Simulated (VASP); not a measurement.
# Sb (R-3m) in VASP: settings compared

Sb is run at these levels: BHLYP, r2SCAN; tasks: single point.

Everything below comes from runs of VASP 6.6.1. Logs are shortened: lines on timing, memory, paths and dates and some standing lists are left out, and cuts for length are marked.

### 1 The cell of the first run

The structure is trigonal, space group R-3m (No. 166). Conventional cell: a = 4.250 Å, b = 4.250 Å, c = 11.122 Å, α = 90.00°, β = 90.00°, γ = 120.00°. Within 3.8 Å of Sb (site symmetry 3m) lie 6 Sb at 2.87 to 3.31 Å.

### 2 Single point, BHLYP

POSCAR

```
Sb
1.0
    2.1250856202      1.2269187549      3.7072099901
   -2.1250856202      1.2269187549      3.7072099901
    0.0000000000     -2.4538375098      3.7072099901
Sb
2
Direct
    0.7665100000      0.7665100000      0.7665100000
    0.2334900000      0.2334900000      0.2334900000
```

INCAR.step1

```
PREC = Accurate ; ENCUT = 520
EDIFF = 1E-5 ; ISMEAR = -1
SIGMA = 0.05 ; LREAL = F
LASPH = T ; NELM = 60
ALGO = Normal ; ISIF = 2
LWAVE = T ; LCHARG = F
GGA = PE ; NBANDS = 12
```

INCAR.step2

```
PREC = Accurate ; ENCUT = 520
EDIFF = 1E-7 ; ISMEAR = -1
SIGMA = 0.05 ; LREAL = F
LASPH = T ; NELM = 60
ALGO = Normal ; ISIF = 2
LWAVE = F ; LCHARG = F
GGA = B5 ; LHFCALC = T
AEXX = 0.5 ; ALDAX = 0.5
AGGAX = 0.5 ; AGGAC = 1.0
ALDAC = 0.0 ; PRECFOCK = Normal
ISTART = 1 ; NBANDS = 12
```

KPOINTS

```
Automatic mesh
0
Gamma
  4 4 4
```

Potentials or basis: VASP PAW PBE potentials, release 64 (Sb).

On the command line:

```bash
> cat potpaw_PBE.64/Sb/POTCAR > POTCAR
> cp INCAR.step1 INCAR
> mpirun -np 1 vasp_std > vasp.out
> cp INCAR.step2 INCAR
> mpirun -np 1 vasp_std > vasp.out
```

OUTCAR:

```text
PREC = Accurate
   ENCUT = 520
   EDIFF = 1E-7
   ISMEAR = -1
   LREAL = F
   LASPH = T
   NELM = 60
   ISIF = 2
   GGA = B5
   LHFCALC = T
   AEXX = 0.5
   PRECFOCK = Normal
   ISTART = 1

 ion  position               nearest neighbor table
   1  0.767  0.767  0.767-   2 2.87   2 2.87   2 2.87   2 3.31   2 3.31   2 3.31
   2  0.233  0.233  0.233-   1 2.87   1 2.87   1 2.87   1 3.31   1 3.31   1 3.31

  LATTYP: Found a trigonal (rhomboedric) cell.
 ALAT       =     4.4457535284
 COS(alpha) =     0.5430253624

  Lattice vectors:

 A1 = (   2.1250856202,   1.2269187549,   3.7072099901)
 A2 = (  -2.1250856202,   1.2269187549,   3.7072099901)
 A3 = (   0.0000000000,  -2.4538375098,   3.7072099901)

Analysis of symmetry for initial positions (statically):
=====================================================================
 Subroutine PRICEL returns:
 Original cell was already a primitive cell.

 Routine SETGRP: Setting up the symmetry group for a
 trigonal (rhombohedral) supercell.

 Subroutine GETGRP returns: Found 12 space group operations
 (whereof 12 operations were pure point group operations)
 out of a pool of 12 trial point group operations.

The static configuration has the point symmetry D_3d.

Analysis of symmetry for dynamics (positions and initial velocities):
=====================================================================
 Subroutine PRICEL returns:
 Original cell was already a primitive cell.

 Routine SETGRP: Setting up the symmetry group for a
 trigonal (rhombohedral) supercell.

 Subroutine GETGRP returns: Found 12 space group operations
 (whereof 12 operations were pure point group operations)
 out of a pool of 12 trial point group operations.

The dynamic configuration has the point symmetry D_3d.

 Subroutine INISYM returns: Found 12 space group operations
 (whereof 12 operations are pure point group operations),
 and found     1 'primitive' translations

----------------------------------------------------------------------------------------

                                     Primitive cell

  volume of cell :      57.9950

  direct lattice vectors                    reciprocal lattice vectors
     2.125085620  1.226918755  3.707209990     0.235284638  0.135841649  0.089914878
    -2.125085620  1.226918755  3.707209990    -0.235284638  0.135841649  0.089914878
     0.000000000 -2.453837510  3.707209990     0.000000000 -0.271683298  0.089914878

  length of vectors
     4.445753528  4.445753528  4.445753528     0.286175644  0.286175644  0.286175644

  position of ions in fractional coordinates (direct lattice)
     0.766510000  0.766510000  0.766510000
     0.233490000  0.233490000  0.233490000

  ion indices of the primitive-cell ions
   primitive index   ion index
                 1           1
                 2           2

----------------------------------------------------------------------------------------

 KPOINTS: Automatic mesh

Automatic generation of k-mesh.
 Grid dimensions read from file:
 generate k-points for:    4    4    4

 Generating k-lattice:

  Cartesian coordinates                     Fractional coordinates (reciprocal lattice)
     0.058821159  0.033960412  0.022478719     0.250000000  0.000000000  0.000000000
    -0.058821159  0.033960412  0.022478719     0.000000000  0.250000000  0.000000000
     0.000000000 -0.067920824  0.022478719     0.000000000  0.000000000  0.250000000

  Length of vectors
     0.071543911  0.071543911  0.071543911

  Shift w.r.t. Gamma in fractional coordinates (k-lattice)
     0.000000000  0.000000000  0.000000000

 Subroutine IBZKPT returns following result:
 ===========================================

 Found     13 irreducible k-points:

 Following reciprocal coordinates:
            Coordinates               Weight
  0.000000  0.000000  0.000000      1.000000
  0.250000  0.000000  0.000000      6.000000
  0.500000  0.000000  0.000000      3.000000
  0.250000  0.250000  0.000000      6.000000
  0.500000  0.250000  0.000000     12.000000
 -0.250000  0.250000  0.000000      6.000000
  0.500000  0.500000  0.000000      3.000000
  0.250000  0.250000  0.250000      2.000000
  0.500000  0.250000  0.250000      6.000000
 -0.250000  0.250000  0.250000      6.000000
  0.500000  0.500000  0.250000      6.000000
 -0.250000  0.500000  0.250000      6.000000
  0.500000  0.500000  0.500000      1.000000
   k-points           NKPTS =     13   k-points in BZ     NKDIM =     64   number of bands    NBANDS=     12
   number of dos      NEDOS =    301   number of ions     NIONS =      2
   total plane-waves  NPLWV =  46656
   dimension x,y,z NGX =    36 NGY =   36 NGZ =   36
   dimension x,y,z NGXF=    72 NGYF=   72 NGZF=   72
   ions per type =               2
   NGX,Y,Z   is equivalent  to a cutoff of  13.46, 13.46, 13.46 a.u.
   NGXF,Y,Z  is equivalent  to a cutoff of  26.92, 26.92, 26.92 a.u.
 SYSTEM =  unknown system
   PREC   = accura    normal or accurate (medium, high low for compatibility)
   ISTART =      1    job   : 0-new  1-cont  2-samecut
   ICHARG =      0    charge: 1-file 2-atom 10-const
   ISPIN  =      1    spin polarized calculation?
   LNONCOLLINEAR =      F non collinear calculations
   LSORBIT =      F    spin-orbit coupling
   LASPH  =      T    aspherical Exc in radial PAW
   ENCUT  =  520.0 eV  38.22 Ry    6.18 a.u.   8.27  8.27  8.27*2*pi/ulx,y,z
   NELM   =     60;   NELMIN=  2; NELMDL=  0     # of ELM steps
   EDIFF  = 0.1E-06   stopping-criterion for ELM
   LREAL  =      F    real-space projection
   EDIFFG = 0.1E-05   stopping-criterion for IOM
   NSW    =      0    number of steps for IOM
   IBRION =     -1    ionic relax: 0-MD 1-quasi-New 2-CG
   NFREE  =      0    steps in history (QN), initial steepest desc. (CG)
   ISIF   =      2    stress and relaxation
   ISYM   =      3    0-nonsym 1-usesym 2-fastsym
   POTIM  = 0.5000    time-step for ionic-motion
   TEBEG  =    0.0;   TEEND  =   0.0 temperature during run
   PSTRESS=    0.0 pullay stress
   NELECT =      10.0000    total number of electrons
   NUPDOWN=      -1.0000    fix difference up-down
   EMIN   =  10.00;   EMAX   =-10.00  energy-range for DOS
   EFERMI =   0.00;   METHOD = LEGACY
   ISMEAR =    -1;   SIGMA  =   0.05  broadening in eV -4-tet -1-fermi 0-gaus
   EFERMI_NEDOS =   21; number of points for ismear=-14 and -15
   IALGO  =     38    algorithm
   IMIX   =      1    mixing-type and parameters
     AMIX     =   0.40;   BMIX     =  1.00
     AMIX_MAG =   1.60;   BMIX_MAG =  1.00
  volume/ion in A,a.u.               =      29.00       195.68
  Fermi-wavevector in a.u.,A,eV,Ry     =   0.911195  1.721909 11.296592  0.830276
  Thomas-Fermi vector in A             =   2.035446
   LORBIT       =      0    0 simple, 1 ext, 2 COOP (PROOUT), +10 PAW based schemes
   GGA     = B5    functional components
   LHFCALC =     T    Hartree Fock is set to
   PRECFOCK=normal    Normal, Fast or Accurate (Low or Medium for compatibility)
   ENCUT4O =  -1.0   cutoff for four orbital integrals eV
   NKREDX  =     1    reduce k-point grid by
   NKREDY  =     1    reduce k-point grid by
   NKREDZ  =     1    reduce k-point grid by
   AEXX    =    0.5000 exact exchange contribution
   HFSCREEN=    0.0000 screening length (either q_TF or 0.3 A-1)
   HFSCREENC=   0.0000 screening length for correlation (either q_TF or 0.3 A-1)
   ENCUTFOCK=  -1.0 apply spherical cutoff to Coloumb kernel
   IVDW    =     0    specifies the selected vdW correction
   LEPSILON=     F    determine dielectric tensor
   LRPA    =     F    only Hartree local field effects (RPA)
 non-spin polarized calculation
  energy-cutoff  :      520.00
  volume of cell :       58.00
 maximum number of plane-waves:      1574
 NGX is ok and might be reduce to    36

 number of electron      10.0000000 magnetization

 Free energy of the ion-electron system (eV)
  ---------------------------------------------------
  ext. energy  EPLUGINS =         0.00000000
  ---------------------------------------------------
  free energy    TOTEN  =       -14.25002061 eV

  energy without entropy =      -14.25002059  energy(sigma->0) =      -14.25002060

 E-fermi :   8.0977     XC(G=0):  -5.0155

 val. band max:        7.3587492933   @ k =   0.5000   0.5000   0.5000
 cond. band min:       8.8977218968   @ k =   0.5000   0.5000   0.5000
 fundamental gap:      1.5389726035
 Fermi energy:         8.0977240423

 k-point     1 :       0.0000    0.0000    0.0000
  band No.  band energies     occupation
      1      -8.8407      2.00000
      2       1.8149      2.00000
      3       4.0190      2.00000
      4       4.3849      2.00000
      5       4.3849      2.00000
      6      11.4483      0.00000
      7      12.2853      0.00000
      8      12.2853      0.00000
      9      14.9675      0.00000
     10      14.9675      0.00000
     11      15.1793      0.00000
     12      16.8693      0.00000

 k-point     2 :       0.2500    0.0000    0.0000
  band No.  band energies     occupation
      1      -7.9960      2.00000
      2      -1.5144      2.00000
      3       4.1851      2.00000
      4       4.2849      2.00000
      5       5.8627      2.00000
      6      10.4067      0.00000
      7      10.6270      0.00000
      8      10.6830      0.00000
      9      14.8786      0.00000
     10      15.4257      0.00000
     11      16.0128      0.00000
     12      20.2621      0.00000

 k-point     3 :       0.5000    0.0000    0.0000
  band No.  band energies     occupation
      1      -5.8883      2.00000
      2      -4.9983      2.00000
      3       4.2284      2.00000
      4       4.4258      2.00000
      5       6.5020      2.00000
      6       8.9365      0.00000
      7       9.3424      0.00000
      8       9.4150      0.00000
      9      18.0166      0.00000
     10      18.4827      0.00000
     11      19.6703      0.00000
     12      19.6736      0.00000

 k-point     4 :       0.2500    0.2500    0.0000
  band No.  band energies     occupation
      1      -7.7829      2.00000
      2      -1.0197      2.00000
      3       2.4529      2.00000
      4       3.0386      2.00000
      5       4.5900      2.00000
      6      11.4320      0.00000
      7      11.6781      0.00000
      8      13.5761      0.00000
      9      14.4061      0.00000
     10      17.0273      0.00000
     11      17.1448      0.00000
     12      18.4280      0.00000

 k-point     5 :       0.5000    0.2500    0.0000
  band No.  band energies     occupation
      1      -6.0394      2.00000
      2      -3.7213      2.00000
      3       1.2058      2.00000
      4       2.8928      2.00000
      5       3.7052      2.00000
      6      11.9143      0.00000
      7      12.4392      0.00000
      8      13.6289      0.00000
      9      14.3473      0.00000
     10      18.6171      0.00000
     11      19.5666      0.00000
     12      20.1410      0.00000
[... 63 lines left out ...]
      1      -5.9781      2.00000
      2      -3.8929      2.00000
      3       1.4373      2.00000
      4       2.8854      2.00000
      5       3.8154      2.00000
      6      11.5833      0.00000
      7      12.0329      0.00000
      8      13.6183      0.00000
      9      14.2131      0.00000
     10      19.3340      0.00000
     11      19.9079      0.00000
     12      20.7870      0.00000

 k-point    11 :       0.5000    0.5000    0.2500
  band No.  band energies     occupation
      1      -6.5025      2.00000
      2      -3.3582      2.00000
      3       1.1840      2.00000
      4       3.0744      2.00000
      5       4.3274      2.00000
      6      11.9697      0.00000
      7      12.1219      0.00000
      8      14.1718      0.00000
      9      14.6169      0.00000
     10      18.8444      0.00000
     11      19.1461      0.00000
     12      20.4679      0.00000

 k-point    12 :      -0.2500    0.5000    0.2500
  band No.  band energies     occupation
      1      -5.2246      2.00000
      2      -4.0439      2.00000
      3       0.4668      2.00000
      4       0.4699      2.00000
      5       5.9881      2.00000
      6       9.8158      0.00000
      7      14.4718      0.00000
      8      14.4784      0.00000
      9      16.4079      0.00000
     10      16.6183      0.00000
     11      20.7428      0.00000
     12      20.8483      0.00000

 k-point    13 :       0.5000    0.5000    0.5000
  band No.  band energies     occupation
      1      -6.9141      2.00000
      2      -4.2236      2.00000
      3       5.0344      2.00000
      4       5.0344      2.00000
      5       7.3587      2.00000
      6       8.8977      0.00000
      7       8.8977      0.00000
      8       9.9240      0.00000
      9      17.3932      0.00000
     10      18.9381      0.00000
     11      18.9381      0.00000
     12      19.6746      0.00000

------------------------ aborting loop because EDIFF is reached ----------------------------------------

  FORCE on cell =-STRESS in cart. coord.  units (eV):
  Direction    XX          YY          ZZ          XY          YZ          ZX
  --------------------------------------------------------------------------------------
  -------------------------------------------------------------------------------------
  Total        0.6665749      0.6665749      0.7818454      0.0000000      0.0000000      0.0000000
  in kB       18.4148776     18.4148776     21.5993562      0.0000000      0.0000000      0.0000000
  external PRESSURE =      19.4763704 kB  Pullay stress =       0.0000000 kB

 VOLUME and BASIS-vectors are now :
 -----------------------------------------------------------------------------
  energy-cutoff  :      520.00
  volume of cell :       58.00
      direct lattice vectors                 reciprocal lattice vectors
     2.125085620  1.226918755  3.707209990     0.235284638  0.135841649  0.089914878
    -2.125085620  1.226918755  3.707209990    -0.235284638  0.135841649  0.089914878
     0.000000000 -2.453837510  3.707209990     0.000000000 -0.271683298  0.089914878

 POSITION                                       TOTAL-FORCE (eV/Angst)
 -----------------------------------------------------------------------------------
      0.00000      0.00000      8.52484         0.000000      0.000000      0.992077
      0.00000      0.00000      2.59679         0.000000     -0.000000     -0.992077
 -----------------------------------------------------------------------------------
    total drift:                                0.000000     -0.000000     -0.000000

  FREE ENERGIE OF THE ION-ELECTRON SYSTEM (eV)
  ---------------------------------------------------
  free  energy   TOTEN  =       -14.2500206093 eV

  energy  without entropy=      -14.2500205896  energy(sigma->0) =      -14.25002060
```

It took 9.1 min on 1 thread of AMD EPYC 9R45 (Zen 5), shared host; peak memory 0.18 GiB.

What came out:

```yaml
Free_energy: -14.2500 eV
Pressure: 1.9 GPa
Largest_force: 0.992 eV/Å
Band_gap_on_the_k_mesh: 1.54 eV
```

Forces in eV/Å, atoms in the order of the input:
```
Sb   0.000  0.000  0.992
Sb   0.000  0.000 -0.992
```

Levels at points of the mesh, in eV from the valence-band top:
| k point | band 1 | band 2 | band 3 | band 4 | band 5 | band 6 | band 7 | band 8 | band 9 | band 10 |
| --- | --- | --- | --- | --- | --- | --- | --- | --- | --- | --- |
| (0.00, 0.00, 0.00) | -16.20 | -5.54 | -3.34 | -2.97 | -2.97 | 4.09 | 4.93 | 4.93 | 7.61 | 7.61 |
| (0.50, 0.00, 0.00) | -13.25 | -12.36 | -3.13 | -2.93 | -0.86 | 1.58 | 1.98 | 2.06 | 10.66 | 11.12 |
| (0.50, 0.50, 0.00) | -13.15 | -10.13 | -7.39 | -5.45 | -5.29 | 3.54 | 7.74 | 8.40 | 10.24 | 11.46 |
| (0.50, 0.50, 0.50) | -14.27 | -11.58 | -2.32 | -2.32 | 0.00 | 1.54 | 1.54 | 2.57 | 10.03 | 11.58 |

Caveat: the k points lie up to 0.45 Å⁻¹ apart; the PAW data sets were made with another functional, which shifts forces and pressure a little; spin-orbit coupling is left out, which moves the levels of the heavy elements. A k mesh can miss the band edges.

### 3 Single point, r2SCAN

This run uses another cell than the first one, of 30.21 Å³/atom.

POSCAR

```
Sb
1.0
    2.1542000000      1.2437279499      3.7580000000
   -2.1542000000      1.2437279499      3.7580000000
    0.0000000000     -2.4874558998      3.7580000000
Sb
2
Direct
    0.7665100000      0.7665100000      0.7665100000
    0.2334900000      0.2334900000      0.2334900000
```

INCAR.step1

```
SYSTEM = Sb
PREC = Accurate ; ENCUT = 550
ISMEAR = -1 ; SIGMA = 0.05
LREAL = .FALSE. ; LASPH = .TRUE.
NELM = 120 ; NBANDS = 22
GGA = PE ; ALGO = Normal
EDIFF = 1E-5 ; LWAVE = .TRUE.
LCHARG = .FALSE. ; GGA_COMPAT = .FALSE.
```

INCAR.step2

```
SYSTEM = Sb
PREC = Accurate ; ENCUT = 550
EDIFF = 1E-6 ; ISMEAR = -1
SIGMA = 0.05 ; LREAL = .FALSE.
LASPH = .TRUE. ; NELM = 120
ALGO = Normal ; ISIF = 2
LWAVE = .FALSE. ; LCHARG = .FALSE.
METAGGA = R2SCAN ; LMIXTAU = .TRUE.
NBANDS = 22 ; ISTART = 1
GGA_COMPAT = .FALSE.
```

KPOINTS

```
regular mesh
0
G
  8 8 8
  0 0 0
```

Potentials or basis: VASP PAW PBE potentials, release 64 (Sb_d_GW).

On the command line:

```bash
> cat potpaw_PBE.64/Sb_d_GW/POTCAR > POTCAR
> cp INCAR.step1 INCAR
> mpirun -np 1 vasp_std > vasp.out
> cp INCAR.step2 INCAR
> mpirun -np 1 vasp_std > vasp.out
```

Run time: 5.3 min. Hardware: 1 thread of Intel Xeon Platinum 8259CL at 2.50GHz (Skylake/Cascade Lake), shared host; peak memory 0.27 GiB.

It converged, with:

| Property | Result |
| --- | --- |
| Free energy | -51.4505 eV |
| Pressure | 1.6 GPa |
| Largest force | 0.007 eV/Å |
| Band gap on the k mesh | zero (bands 15 and 16 overlap by 0.22 eV) |

Forces in eV/Å, atoms in the order of the input:
```
Sb   0.000  0.000 -0.007
Sb   0.000  0.000  0.007
```

Stress tensor (GPa, compression positive):
```
1.70 0.00 0.00
0.00 1.70 0.00
0.00 0.00 1.49
```

Levels at points of the mesh, in eV from the Fermi level:
| k point | band 13 | band 14 | band 15 | band 16 | band 17 | band 18 |
| --- | --- | --- | --- | --- | --- | --- |
| (0.00, 0.00, 0.00) | -2.44 | -2.16 | -2.16 | 2.02 | 2.64 | 2.64 |
| (0.50, 0.00, 0.00) | -2.30 | -2.17 | -0.53 | -0.21 | 0.18 | 0.33 |
| (0.50, 0.50, 0.00) | -5.87 | -4.18 | -4.09 | 1.57 | 5.02 | 5.70 |
| (0.50, 0.50, 0.50) | -1.63 | -1.63 | -0.45 | -0.08 | -0.08 | 1.10 |

Caveat: the PAW data sets were made with another functional, which shifts forces and pressure a little; spin-orbit coupling is left out, which moves the levels of the heavy elements.

The gap in the log of VASP goes by the Fermi energy; the results here count the filled bands.